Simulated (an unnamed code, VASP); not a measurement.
This is a calculation of MnO for VASP 6.6.1.

File POSCAR:

```
MnO
1.0
    0.0000000000      2.1785090927      2.1785090927
    2.1785090927      0.0000000000      2.1785090927
    2.1785090927      2.1785090927      0.0000000000
Mn O
1 1
Direct
    0.0000000000      0.0000000000      0.0000000000
    0.5000000000      0.5000000000      0.5000000000
```

Contents of INCAR.step1:

```
PREC = Accurate
ENCUT = 520
ISMEAR = -1
SIGMA = 0.05
LREAL = False
LASPH = True
NELM = 150
ISPIN = 2
MAGMOM = 4 0
LMAXMIX = 4
NBANDS = 20
GGA = PE
ALGO = Normal
EDIFF = 1E-4
LWAVE = True
LCHARG = False
```

The input INCAR.step2:

```
PREC = Accurate
ENCUT = 520
EDIFF = 1E-7
ISMEAR = -1
SIGMA = 0.05
LREAL = False
LASPH = True
NELM = 150
ALGO = Normal
ISIF = 2
LWAVE = False
LCHARG = False
ISPIN = 2
MAGMOM = 4 0
LORBIT = 11
LMAXMIX = 4
METAGGA = R2SCAN
LMIXTAU = True
IVDW = 13
VDW_S6 = 1.0
VDW_S8 = 0.6018749
VDW_A1 = 0.51559235
VDW_A2 = 5.77342911
NBANDS = 20
ISTART = 1
```

Contents of KPOINTS:

```
regular mesh
0
Gamma
  10 10 10
```

Potentials or basis: VASP PAW PBE potentials, release 64 (Mn_pv, O).

Run with:

```bash
$ cat potpaw_PBE.64/Mn_pv/POTCAR potpaw_PBE.64/O/POTCAR > POTCAR
$ cp INCAR.step1 INCAR
$ mpirun -np 1 vasp_std > vasp.out
$ cp INCAR.step2 INCAR
$ mpirun -np 1 vasp_std > vasp.out
```

Set up the same calculation for the unnamed code. Potentials there: unnamed-code PAW.

As run (the cutoff follows the program's own potentials):

Contents of input.yaml:

```yaml
crystal:
  lattice:
    - [0.0, 2.1785090927, 2.1785090927]
    - [2.1785090927, 0.0, 2.1785090927]
    - [2.1785090927, 2.1785090927, 0.0]
  atoms:
    - { symbol: Mn, position: [0.0, 0.0, 0.0], spin: 4.0 }
    - { symbol: O, position: [0.5, 0.5, 0.5] }
hamiltonian:
  xc: r2scan
  pseudopotentials: { kind: paw }
  dispersion: d4
magnetization:
  spin_polarized: true
kpoints:
  mp_grid: { grid: [10, 10, 10] }
scf:
  occupations: { method: fermi_dirac, width: 0.05 }
output:
  forces: true
  stress: true
  eigenvalues: true
```

Potentials or basis: unnamed-code PAW.

The run is started by

```bash
$ dft run input.yaml --threads 2 --pin off --max-ram 5120MiB --backend cpu --events-out ev --progress --plain --runs-dir out
```

Both were run:

|  | VASP | unnamed code | unnamed code less VASP |
| --- | --- | --- | --- |
| gap on the k mesh at the Fermi level (eV) | none | none | - |
| pressure (GPa) | 10.9 | 10.4 | -0.41 |
| net moment per atom (μB) | 2.48 | 2.48 | +0.001 |
| size of the moment on the site where the two differ most (μB) | 4.51 | 4.20 | -0.310 |

VASP's potentials were made for PBE, not for r2SCAN. Site moments also hang on the region over which each program counts them. A gap of «none» marks a metal or a gap that the smearing closes. VASP's potentials hold 19 valence electrons a cell and the unnamed code's 21, so a difference there can come from the potentials and not from the codes.

Noted on the unnamed code's run: the magnetic or orbital state may not be the lowest.

Cost of the runs:

- unnamed code: 4 s of wall time on 2 threads of an AMD EPYC 7B13 (Zen 3), started by `dft run input.yaml --threads 2 --pin off --max-ram 5120MiB --backend cpu --events-out ev --progress --plain --runs-dir out`.

Each time is that of a single run on a host shared with other jobs, which can slow it. A run may also have computed things that aren't shown. The unnamed code was a development build. These times show the scale of the cost.
